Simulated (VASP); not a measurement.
Wanted: the native input for a VASP 6.6.1 run.

```
Task                   : single point
Functional             : PBE
Dispersion             : D3(BJ)
Potentials or basis    : VASP PAW PBE potentials, release 64 (Si)
Cutoff                 : 400 eV
k mesh                 : 9 × 9 × 1
Occupations            : gaussian, width 0.1 eV
Spin                   : no spin polarisation
Dipole correction      : yes
Further INCAR settings : ALGO = Normal; EDIFF = 1e-06; NBANDS = 16; NELMDL = -8
```

The structure of Si lies in POSCAR:

```
Si
1.0
    3.8475254766      0.0000000000      0.0000000000
   -1.9237627383      3.3320548045      0.0000000000
    0.0000000000      0.0000000000     18.4415958146
Si
4
Direct
    0.3333333333      0.6666666667      0.2900645311
    0.6666666667      0.3333333333      0.2440135900
    0.1666666667      1.6666666667      0.4405913418
    0.5000000000      1.3333333333      0.3945453301
```

These files were run (other wordings do the same):

INCAR

```
ALGO     = Normal         # electronic algorithm
DIPOL    = 0.5 0.5 0.342
EDIFF    = 1E-6           # SCF threshold, eV
ENCUT    = 400            # plane-wave cutoff, eV
GGA      = PE             # functional
GGA_COMPAT= False        
IDIPOL   = 3            
ISIF     = 2              # what is computed and relaxed
ISMEAR   = 0              # smearing method
IVDW     = 12             # dispersion correction
LASPH    = True           # aspherical terms in the spheres
LCHARG   = False          # write CHGCAR
LDIPOL   = True         
LREAL    = False          # projectors in reciprocal space
LWAVE    = False          # write WAVECAR
NBANDS   = 16             # bands
NELM     = 120            # most SCF steps
NELMDL   = -8           
PREC     = Accurate       # precision mode
SIGMA    = 0.1            # smearing width, eV
```

KPOINTS

```
k-points
0
Gamma
  9 9 1
```

Potentials or basis: VASP PAW PBE potentials, release 64 (Si).

The run is started by

```sh
$ cat potpaw_PBE.64/Si/POTCAR > POTCAR
$ mpirun -np 1 vasp_std > vasp.out
```

It gave:

```json
{"Largest force": "0.170 eV/Å", "Band gap on the k mesh": "0.05 eV (least direct gap 0.62 eV)", "Dispersion energy per atom": "-0.250 eV"}
```

Wall time 3.6 min on 1 thread of Intel Xeon 8481C, with other jobs on the host, peak memory 0.32 GiB.
